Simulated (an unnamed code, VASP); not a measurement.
N in VASP and in the unnamed code

```xyz
2
Lattice="12.0000 0.0000 0.0000 0.0000 12.3000 0.0000 0.0000 0.0000 12.6000" Properties=species:S:1:pos:R:3 pbc="T T T"
N     6.0000    6.1500    5.7535
N     6.0000    6.1500    6.8465
```

Alike in both runs: functional r2SCAN; k mesh 1 × 1 × 1; occupations fermi-dirac, width 0.01 eV; no spin polarisation.

The unnamed code relaxed the structure, and its values are those at the end. VASP's run is a single point on that final structure, the one shown.

```csv
,VASP,unnamed code
version,VASP 6.6.1,unnamed code
potentials or method,"VASP PAW PBE potentials, release 64 (N_h)","plane waves (500 eV) with PAW, scalar-relativistic"
plane-wave cutoff (eV),1080,500
valence electrons in the cell,10,10
```

```csv
,VASP,unnamed code,unnamed code less VASP
rms of the force components (eV/Å),0.001,0.006,+0.0045
```

VASP's potentials were made for PBE, not for r2SCAN.
